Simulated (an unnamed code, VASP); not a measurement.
# Two plane-wave programs on Ru

The input INCAR:

```
SYSTEM = Ru
PREC = Accurate ; ENCUT = 520
EDIFF = 1E-6 ; ISMEAR = 0
SIGMA = 0.15 ; LREAL = .FALSE.
LASPH = .TRUE. ; NELM = 100
ALGO = Fast ; ISIF = 2
LWAVE = .FALSE. ; LCHARG = .FALSE.
GGA = PS ; NBANDS = 21
```

KPOINTS

```
regular mesh
0
G
  30 30 16
  0 0 0
```

File POSCAR:

```
Ru
1.0
    2.6461369929      0.0000000000      0.0000000000
   -1.3230684964      2.2916218578      0.0000000000
    0.0000000000      0.0000000000      4.3924960675
Ru
2
Direct
    0.3333333333      0.6666666667      0.2500000000
    0.6666666667      0.3333333333      0.7500000000
```

Input for the unnamed code:

```yaml
crystal:
  lattice:
    - [2.6461369929, 0.0, 0.0]
    - [-1.3230684964, 2.2916218578, 0.0]
    - [0.0, 0.0, 4.3924960675]
  atoms:
    - { symbol: Ru, position: [0.3333333333, 0.6666666667, 0.25] }
    - { symbol: Ru, position: [0.6666666667, 0.3333333333, 0.75] }
basis:
  ecutwfc: 420
kpoints:
  mp_grid: { grid: [30, 30, 16] }
hamiltonian:
  xc: pbesol
scf:
  occupations: { method: gaussian, width: 0.15 }
output:
  forces: true
  stress: true
  eigenvalues: true
  write_density: true
  write_potential: true
  elf: true
  volumetric_format: npy
```

Alike in both runs: task single point; functional PBEsol; k mesh 30 × 30 × 16; occupations gaussian, width 0.15 eV; no spin polarisation.

```csv
,VASP,unnamed code
version,VASP 6.6.1,unnamed code
potentials or method,"VASP PAW PBE potentials, release 64 (Ru_pv)","scalar-relativistic, plane waves, PAW"
plane-wave cutoff (eV),520,420
valence electrons in the cell,28,32
```

```csv
,VASP,unnamed code,unnamed code less VASP
gap on the k mesh at the Fermi level (eV),none,none,-
pressure (GPa),0.4,0.4,+0.02
"traceless stress, the component that is largest in VASP (GPa)",-16.88,-16.89,-0.006
```

VASP's potentials were made for PBE, not for PBEsol. A gap of «none» marks a metal or a gap that the smearing closes. VASP's potentials hold 28 valence electrons a cell and the unnamed code's 32, so a difference there can come from the potentials and not from the codes.

Cost of the runs:

- unnamed code: 28 s of wall time on 1 thread of an Arm Neoverse V1, started by `dft run input.yaml --threads 1 --pin off --max-ram 2560MiB --backend cpu --events-out ev --progress --plain --runs-dir out`.

Each time is that of a single run on a host shared with other jobs, which can slow it. A time includes anything else that the run computed. The unnamed code was a development build.
